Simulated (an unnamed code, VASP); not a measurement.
# Ti in VASP and in the unnamed code

Contents of INCAR:

```
SYSTEM = Ti
ALGO = All
EDIFF = 1E-6
ENCUT = 550
GGA = PE
GGA_COMPAT = .FALSE.
ISEARCH = 1
ISIF = 2
ISMEAR = 0
KPAR = 4
LASPH = .TRUE.
LCHARG = .FALSE.
LREAL = .FALSE.
LWAVE = .FALSE.
NBANDS = 45
NELM = 300
PREC = Accurate
SIGMA = 0.15
```

KPOINTS

```
k-points
0
G
  15 15 4
  0 0 0
```

File POSCAR:

```
Ti
1.0
   -2.0558584512     -2.0558584512      0.0000000000
    2.0558584512     -2.0558584512      0.0000000000
   -0.4111716902     -0.4111716902     12.6851507070
Ti
6
Direct
   -0.1782716841      0.0000000000      0.8913584203
    0.4837964300      0.5000000000      0.0810178502
   -0.0486171928      0.0000000000      0.2430859642
    0.4189691844      0.5000000000      0.4051540782
   -0.1134444385      0.0000000000      0.5672221923
    0.3541419387      0.5000000000      0.7292903063
```

Input for the unnamed code:

```yaml
crystal:
  lattice:
    - [-2.0558584512, -2.0558584512, 0.0]
    - [2.0558584512, -2.0558584512, 0.0]
    - [-0.4111716902, -0.4111716902, 12.685150707]
  atoms:
    - { symbol: Ti, position: [-0.1782716841, 0.0, 0.8913584203] }
    - { symbol: Ti, position: [0.48379643, 0.5, 0.0810178502] }
    - { symbol: Ti, position: [-0.0486171928, 0.0, 0.2430859642] }
    - { symbol: Ti, position: [0.4189691844, 0.5, 0.4051540782] }
    - { symbol: Ti, position: [-0.1134444385, 0.0, 0.5672221923] }
    - { symbol: Ti, position: [0.3541419387, 0.5, 0.7292903063] }
basis:
  ecutwfc: 520.0
kpoints:
  mp_grid: { grid: [15, 15, 4] }
hamiltonian:
  xc: pbe
  pseudopotentials: { kind: paw, paw: { folder: soft_1 } }
scf:
  occupations: { method: gaussian, width: 0.15 }
output:
  forces: true
  stress: true
  eigenvalues: true
  write_density: true
  write_potential: true
  elf: true
  volumetric_format: npy
```

Alike in both runs: task single point; functional PBE; k mesh 15 × 15 × 4; occupations gaussian, width 0.15 eV; no spin polarisation.

|  | VASP | unnamed code |
| --- | --- | --- |
| version | VASP 6.6.1 | unnamed code |
| potentials or method | VASP PAW PBE potentials, release 64 (Ti_sv) | scalar-relativistic, plane waves, PAW |
| plane-wave cutoff (eV) | 550 | 520 |
| valence electrons in the cell | 72 | 72 |

The unnamed code gave:

| Quantity | Value |
| --- | --- |
| gap on the k mesh at the Fermi level (eV) | none |
| pressure (GPa) | -2.1 |
| traceless stress, the component that is largest in VASP (GPa) | 0.98 |
| rms of the force components (eV/Å) | 0.118 |

Task: What did VASP give for the same quantities?

Result: gap on the k mesh at the Fermi level (eV): none; pressure (GPa): -2.3; traceless stress, the component that is largest in VASP (GPa): 0.97; rms of the force components (eV/Å): 0.118.

Atom by atom the forces differ by 0.003 eV/Å (rms over components). A gap of «none» marks a metal or a gap that the smearing closes. The functional is the same, so the differences come from potentials, cutoffs and numerics.

Run times:

- unnamed code: 36 s of wall time on 2 threads of an Intel Xeon Platinum 8488C (Sapphire Rapids), started by `dft run input.yaml --threads 2 --pin off --max-ram 4096MiB --backend cpu --events-out ev --progress --plain --runs-dir out`.

Each time is that of a single run on a shared host, so it is rough. A run may also have computed things that aren't shown. The unnamed code was a development build.
